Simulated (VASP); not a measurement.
A run of VASP 6.6.1 is set up as follows.

Contents of POSCAR:

```
Al3Cu2
1.0
    4.1018117831      0.0000000000      0.0000000000
   -2.0509058916      3.5522732057      0.0000000000
    0.0000000000      0.0000000000      4.9898613934
Al Cu
3 2
Direct
    0.0000000000      0.0000000000      0.0000000000
    0.3333333333      0.6666666667      0.3501725384
    0.6666666667      0.3333333333      0.6498274616
    0.3333333333      0.6666666667      0.8401683188
    0.6666666667      0.3333333333      0.1598316812
```

File INCAR.step1:

```
SYSTEM = Al3Cu2
  PREC = Accurate
  ENCUT = 520
  ISMEAR = 0
  SIGMA = 0.15
  LREAL = .False.
  LASPH = .True.
  NELM = 60
  NBANDS = 24
  GGA = PE
  ALGO = Normal
  EDIFF = 1E-4
  LWAVE = .True.
  LCHARG = .False.
```

Contents of INCAR.step2:

```
SYSTEM = Al3Cu2
  PREC = Accurate
  ENCUT = 520
  EDIFF = 1E-6
  ISMEAR = 0
  SIGMA = 0.15
  LREAL = .False.
  LASPH = .True.
  NELM = 60
  ALGO = Normal
  ISIF = 2
  LWAVE = .False.
  LCHARG = .False.
  METAGGA = R2SCAN
  LMIXTAU = .True.
  NBANDS = 24
  ISTART = 1
```

Contents of KPOINTS:

```
regular mesh
0
Gamma
  12 12 10
  0 0 0
```

Potentials or basis: VASP PAW PBE potentials, release 64 (Al, Cu).

Launch:

```sh
$ cat potpaw_PBE.64/Al/POTCAR potpaw_PBE.64/Cu/POTCAR > POTCAR
$ cp INCAR.step1 INCAR
$ mpirun -np 1 vasp_std > vasp.out
$ cp INCAR.step2 INCAR
$ mpirun -np 1 vasp_std > vasp.out
```

Estimate the band gap on the k mesh.

zero (an odd number of electrons rules out a gap without spin polarisation).

Estimate the pressure.

-0.1 GPa.

Stress tensor (GPa, compression positive):
```
-0.18  0.00  0.00
 0.00 -0.18  0.00
 0.00  0.00  0.06
```

Caveat: the PAW data sets were made with another functional, which shifts forces and pressure a little.

The r2SCAN single point behind this (5 atoms in its input) took 24 min on one MPI rank of Intel Xeon 8259CL. The host was shared with other jobs.
